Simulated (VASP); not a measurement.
# Ge15Pd (P1) in VASP: single point with PBEsol

Aim: the single point of Ge15Pd with PBEsol.

Everything below comes from runs of VASP 6.6.1. Logs are shortened: lines on timing, memory, paths and dates and some standing lists are left out, and cuts for length are marked.

## (1) The cell of the first run

The typed cell holds 16 atoms: a = 8.001 Å, b = 8.001 Å, c = 8.001 Å, α = 60.00°, β = 60.00°, γ = 60.00°.

## (2) Single point, PBEsol

File INCAR:

```
ALGO = Normal ; EDIFF = 1E-6
ENCUT = 500 ; GGA = PS
GGA_COMPAT = False ; ISIF = 2
ISMEAR = 0 ; LASPH = True
LCHARG = False ; LREAL = False
LWAVE = False ; NBANDS = 124
NELM = 120 ; PREC = Accurate
SIGMA = 0.05
```

File KPOINTS:

```
k-points
0
Gamma
  3 3 3
```

File POSCAR:

```
Ge15Pd
1.0
    0.0000000000      5.6575400000      5.6575400000
    5.6575400000      0.0000000000      5.6575400000
    5.6575400000      5.6575400000      0.0000000000
Pd Ge
1 15
Direct
    0.0001161687      0.9990560332      0.0008567935
    0.0004230139      0.9990112690      0.5007594270
    0.0004273174      0.4989474668      0.0008664178
    0.0003131282      0.4988167348      0.5006304479
    0.5000244977      0.9991143915      0.0011175016
    0.5002185118      0.9989117416      0.5009283074
    0.5002761877      0.4987210317      0.0009708040
    0.5001051613      0.4988999041      0.5008092934
    0.1235814428      0.1224626105      0.1242907861
    0.1237956485      0.1223126232      0.6305304665
    0.1238278009      0.6287552601      0.1241610057
    0.1245130979      0.6241035028      0.6260519782
    0.6298365979      0.1223087321      0.1245293689
    0.6255672459      0.1231481516      0.6262313882
    0.6255718248      0.6242061698      0.1250848625
    0.6255024064      0.6239687842      0.6261247513
```

Potentials or basis: VASP PAW PBE potentials, release 64 (Pd, Ge_d).

Run with:

```bash
> cat potpaw_PBE.64/Pd/POTCAR potpaw_PBE.64/Ge_d/POTCAR > POTCAR
> mpirun -np 1 vasp_std > vasp.out
```

OUTCAR:

```text
EDIFF = 1E-6
   ENCUT = 500
   GGA = PS
   ISIF = 2
   ISMEAR = 0
   LASPH = True
   LREAL = False
   NELM = 120
   PREC = Accurate

 ion  position               nearest neighbor table
   1  0.000  0.999  0.001-  13 2.42  11 2.42   9 2.42  10 2.42
   2  0.000  0.999  0.501-  14 2.45  12 2.45  10 2.46   9 2.46
   3  0.000  0.499  0.001-  12 2.45  15 2.45   9 2.46  11 2.46
   4  0.000  0.499  0.501-  16 2.45  12 2.45  11 2.46  10 2.46
   5  0.500  0.999  0.001-  14 2.45  15 2.45  13 2.46   9 2.46
   6  0.500  0.999  0.501-  14 2.45  16 2.45  13 2.46  10 2.46
[... 8 lines left out ...]
  15  0.626  0.624  0.125-   3 2.45   7 2.45   5 2.45   8 2.45
  16  0.626  0.624  0.626-   4 2.45   7 2.45   6 2.45   8 2.45

  LATTYP: Found a face centered cubic cell.
 ALAT       =    11.3150800000

  Lattice vectors:

 A1 = (   0.0000000000,   5.6575400000,   5.6575400000)
 A2 = (   5.6575400000,   0.0000000000,   5.6575400000)
 A3 = (   5.6575400000,   5.6575400000,   0.0000000000)

Analysis of symmetry for initial positions (statically):
=====================================================================
 Subroutine PRICEL returns:
 Original cell was already a primitive cell.

 Routine SETGRP: Setting up the symmetry group for a
 face centered cubic supercell.

 Subroutine GETGRP returns: Found  1 space group operations
 (whereof  1 operations were pure point group operations)
 out of a pool of 48 trial point group operations.

The static configuration has the point symmetry C_1 .

Analysis of symmetry for dynamics (positions and initial velocities):
=====================================================================
 Subroutine PRICEL returns:
 Original cell was already a primitive cell.

 Routine SETGRP: Setting up the symmetry group for a
 face centered cubic supercell.

 Subroutine GETGRP returns: Found  1 space group operations
 (whereof  1 operations were pure point group operations)
 out of a pool of 48 trial point group operations.

The dynamic configuration has the point symmetry C_1 .

 Subroutine INISYM returns: Found  1 space group operations
 (whereof  1 operations are pure point group operations),
 and found     1 'primitive' translations
[... 111 lines left out ...]
   NELM   =    120;   NELMIN=  2; NELMDL= -5     # of ELM steps
   EDIFF  = 0.1E-05   stopping-criterion for ELM
   LREAL  =      F    real-space projection
   EDIFFG = 0.1E-04   stopping-criterion for IOM
   NSW    =      0    number of steps for IOM
   IBRION =     -1    ionic relax: 0-MD 1-quasi-New 2-CG
   NFREE  =      0    steps in history (QN), initial steepest desc. (CG)
   ISIF   =      2    stress and relaxation
   ISYM   =      2    0-nonsym 1-usesym 2-fastsym
   POTIM  = 0.5000    time-step for ionic-motion
   TEBEG  =    0.0;   TEEND  =   0.0 temperature during run
   PSTRESS=    0.0 pullay stress
   NELECT =     220.0000    total number of electrons
   NUPDOWN=      -1.0000    fix difference up-down
   EMIN   =  10.00;   EMAX   =-10.00  energy-range for DOS
   EFERMI =   0.00;   METHOD = LEGACY
   ISMEAR =     0;   SIGMA  =   0.05  broadening in eV -4-tet -1-fermi 0-gaus
   EFERMI_NEDOS =   21; number of points for ismear=-14 and -15
   IALGO  =     38    algorithm
   IMIX   =      4    mixing-type and parameters
     AMIX     =   0.40;   BMIX     =  1.00
     AMIX_MAG =   1.60;   BMIX_MAG =  1.00
  volume/ion in A,a.u.               =      22.64       152.75
  Fermi-wavevector in a.u.,A,eV,Ry     =   1.386473  2.620054 26.154581  1.922307
  Thomas-Fermi vector in A             =   2.510785
   LORBIT       =      0    0 simple, 1 ext, 2 COOP (PROOUT), +10 PAW based schemes
   GGA     = PS    functional components
   LHFCALC =     F    Hartree Fock is set to
   AEXX    =    0.0000 exact exchange contribution
   IVDW    =     0    specifies the selected vdW correction
   LEPSILON=     F    determine dielectric tensor
   LRPA    =     F    only Hartree local field effects (RPA)
 non-spin polarized calculation
 Gauss-broadening in eV      SIGMA  =   0.05
  energy-cutoff  :      500.00
  volume of cell :      362.17
 maximum number of plane-waves:      9257
 NGX is ok and might be reduce to    60

 number of electron     220.0000111 magnetization

 Free energy of the ion-electron system (eV)
  ---------------------------------------------------
  ext. energy  EPLUGINS =         0.00000000
  ---------------------------------------------------
  free energy    TOTEN  =       -79.41191488 eV

  energy without entropy =      -79.40067999  energy(sigma->0) =      -79.40629744

 E-fermi :   4.2883     XC(G=0): -10.1707

 val. band max:        4.2792108111   @ k =   0.0000   0.0000   0.0000
 cond. band min:       4.3202465860   @ k =   0.3333   0.0000  -0.3333
 fundamental gap:      0.0410357749
 Fermi energy:         4.2883023768

 k-point     1 :       0.0000    0.0000    0.0000
  band No.  band energies     occupation
      1     -19.9516      2.00000
      2     -19.9514      2.00000
      3     -19.9513      2.00000
      4     -19.9398      2.00000
      5     -19.9397      2.00000
      6     -19.9396      2.00000
[... 1739 lines left out ...]
    121       8.0469      0.00000
    122       8.1732      0.00000
 [bands above 122 left out]

------------------------ aborting loop because EDIFF is reached ----------------------------------------

  FORCE on cell =-STRESS in cart. coord.  units (eV):
  Direction    XX          YY          ZZ          XY          YZ          ZX
  --------------------------------------------------------------------------------------
  -------------------------------------------------------------------------------------
  Total        0.4858762      0.4820223      0.4827848     -0.0071764      0.0114468     -0.0256994
  in kB        2.1494298      2.1323813      2.1357543     -0.0317473      0.0506388     -0.1136894
  external PRESSURE =       2.1391885 kB  Pullay stress =       0.0000000 kB

 VOLUME and BASIS-vectors are now :
 -----------------------------------------------------------------------------
  energy-cutoff  :      500.00
  volume of cell :      362.17
      direct lattice vectors                 reciprocal lattice vectors
     0.000000000  5.657540000  5.657540000    -0.088377634  0.088377634  0.088377634
     5.657540000  0.000000000  5.657540000     0.088377634 -0.088377634  0.088377634
     5.657540000  5.657540000  0.000000000     0.088377634  0.088377634 -0.088377634

 POSITION                                       TOTAL-FORCE (eV/Angst)
 -----------------------------------------------------------------------------------
      5.65705      0.00550      5.65286        -0.001331      0.000902      0.001338
      8.48501      2.83546      5.65434        -0.000448     -0.000336      0.004846
      2.82772      0.00732      2.82523         0.001870      0.008177     -0.002246
      5.65441      2.83411      2.82385        -0.006953      0.003956      0.000794
      5.65885      2.83523      8.48144         0.002353     -0.000272     -0.000476
      8.48541      5.66403      8.48139        -0.000936     -0.003526     -0.002134
[... 8 lines left out ...]
      4.23914      4.24687      7.07067        -0.002696     -0.004422      0.002714
      7.07245      7.08113      7.06893         0.005636     -0.001306      0.004831
 -----------------------------------------------------------------------------------
    total drift:                               -0.000359     -0.001307      0.000763

  FREE ENERGIE OF THE ION-ELECTRON SYSTEM (eV)
  ---------------------------------------------------
  free  energy   TOTEN  =       -79.4119148836 eV

  energy  without entropy=      -79.4006799867  energy(sigma->0) =      -79.40629744
```

OSZICAR:

```text
N       E                     dE             d eps       ncg     rms          rms(c)
DAV:   1     0.357212302614E+04    0.35721E+04   -0.89742E+04  3992   0.474E+03
DAV:   2     0.716800347948E+03   -0.28553E+04   -0.27820E+04  3472   0.125E+03
DAV:   3     0.308915058323E+02   -0.68591E+03   -0.66427E+03  3500   0.311E+02
DAV:   4    -0.740179487436E+02   -0.10491E+03   -0.99551E+02  3960   0.118E+02
DAV:   5    -0.804594933063E+02   -0.64415E+01   -0.62907E+01  3840   0.302E+01    0.110E+01
DAV:   6    -0.798637902273E+02    0.59570E+00   -0.56358E+00  4672   0.969E+00    0.597E+00
DAV:   7    -0.795378541977E+02    0.32594E+00   -0.16201E+00  3792   0.868E+00    0.354E+00
DAV:   8    -0.794145701559E+02    0.12328E+00   -0.40058E-01  3848   0.690E+00    0.943E-01
DAV:   9    -0.794081014242E+02    0.64687E-02   -0.12074E-01  4000   0.525E+00    0.321E-01
DAV:  10    -0.794115344171E+02   -0.34330E-02   -0.33953E-02  4128   0.123E+00    0.158E-01
DAV:  11    -0.794119624872E+02   -0.42807E-03   -0.39820E-03  3968   0.737E-01    0.973E-02
DAV:  12    -0.794118568621E+02    0.10563E-03   -0.68425E-04  4000   0.879E-01    0.393E-02
DAV:  13    -0.794119169770E+02   -0.60115E-04   -0.62693E-04  4248   0.137E-01    0.169E-02
DAV:  14    -0.794119128368E+02    0.41402E-05   -0.52466E-05  4048   0.211E-01    0.861E-03
DAV:  15    -0.794119141466E+02   -0.13098E-05   -0.25286E-05  4568   0.426E-02    0.309E-03
DAV:  16    -0.794119148836E+02   -0.73699E-06   -0.78211E-06  3184   0.350E-02
   1 F= -.79411915E+02 E0= -.79406297E+02  d E =-.112349E-01
```

stdout:

```text
POSCAR found type information on POSCAR PdGe
 POSCAR found :  2 types and      16 ions
 scaLAPACK will be used
 -----------------------------------------------------------------------------
|                                                                             |
|                                                                             |
|     You enforced a specific xc type in the INCAR file but a different       |
|     I HOPE YOU KNOW WHAT YOU ARE DOING!                                     |
|                                                                             |
 -----------------------------------------------------------------------------

 LDA part: xc-table for (Slater+PW92), standard interpolation
 POSCAR, INCAR and KPOINTS ok, starting setup
 FFT: planning ... GRIDC
 FFT: planning ... GRID_SOFT
 FFT: planning ... GRID
 WAVECAR not read
 entering main loop
```

Wall time 18 min (1 thread of Intel Xeon Platinum 8259CL at 2.50GHz (Skylake/Cascade Lake), shared host); peak memory 0.75 GiB.

Results:

| Item | Value |
| --- | --- |
| Free energy | -79.4119 eV |
| Pressure | 0.2 GPa |
| Largest force | 0.069 eV/Å |
| Band gap on the k mesh | zero (bands 110 and 111 overlap by 0.59 eV) |

Forces on the atoms (eV/Å):
```
Pd  -0.001  0.001  0.001
Ge   0.000  0.000  0.005
Ge   0.002  0.008 -0.002
Ge  -0.007  0.004  0.001
Ge   0.002  0.000  0.000
Ge  -0.001 -0.004 -0.002
Ge   0.002  0.000 -0.005
Ge  -0.002  0.006  0.005
Ge  -0.039 -0.039 -0.039
Ge   0.041  0.039 -0.039
Ge   0.038 -0.040  0.037
Ge   0.005 -0.009 -0.004
Ge  -0.040  0.039  0.040
Ge  -0.003  0.002 -0.004
Ge  -0.003 -0.004  0.003
Ge   0.006 -0.001  0.005
```

Levels at points of the mesh, in eV from the Fermi level:
| k point | band 106 | band 107 | band 108 | band 109 | band 110 | band 111 | band 112 | band 113 | band 114 | band 115 |
| --- | --- | --- | --- | --- | --- | --- | --- | --- | --- | --- |
| (0.00, 0.00, 0.00) | -0.67 | -0.01 | -0.01 | -0.01 | 0.63 | 0.85 | 0.85 | 0.85 | 1.13 | 1.68 |

Caveat: the PAW data sets were made with another functional, which shifts forces and pressure a little.

The gap in the log of VASP goes by the Fermi energy; the results here count the filled bands.